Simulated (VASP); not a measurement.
A run of VASP 6.6.1:

INCAR

```
SYSTEM = SiO2
  PREC = Accurate
  ENCUT = 600
  EDIFF = 1E-6
  ISMEAR = -1
  SIGMA = 0.02
  LREAL = .FALSE.
  LASPH = .TRUE.
  NELM = 120
  ALGO = Normal
  ISIF = 2
  LWAVE = .FALSE.
  LCHARG = .FALSE.
  GGA = PE
  NBANDS = 44
  GGA_COMPAT = .FALSE.
```

KPOINTS

```
regular mesh
0
G
  6 6 5
  0 0 0
```

Contents of POSCAR:

```
SiO2
1.0
    5.0702286821      0.0000000000      0.0000000000
    0.0000000000      5.0702286821      0.0000000000
    0.0000000000      0.0000000000      7.0615325242
Si O
4 8
Direct
    0.2957205494      0.2957205494      0.0000000000
    0.2042794506      0.7957205494      0.2500000000
    0.7042794506      0.7042794506      0.5000000000
    0.7957205494      0.2042794506      0.7500000000
    0.2405737641      0.0972255274      0.1762758566
    0.4027744726      0.7405737641      0.4262758566
    0.7594262359      0.9027744726      0.6762758566
    0.5972255274      0.2594262359      0.9262758566
    0.7405737641      0.4027744726      0.5737241434
    0.9027744726      0.7594262359      0.3237241434
    0.2594262359      0.5972255274      0.0737241434
    0.0972255274      0.2405737641      0.8237241434
```

Potentials or basis: VASP PAW PBE potentials, release 64 (Si, O).

The run is started by

```sh
$ cat potpaw_PBE.64/Si/POTCAR potpaw_PBE.64/O/POTCAR > POTCAR
$ mpirun -np 1 vasp_std > vasp.out
```

Hardware: 1 thread of Oxide Virtual Turin-like Processor, with other jobs on the host.

Problem. How long does it take, and how much memory?

Solution. Wall time 5.3 min on 1 thread of Oxide Virtual Turin-like Processor, with other jobs on the host, peak memory 0.38 GiB. Counts: scf iterations 14, k points 30.
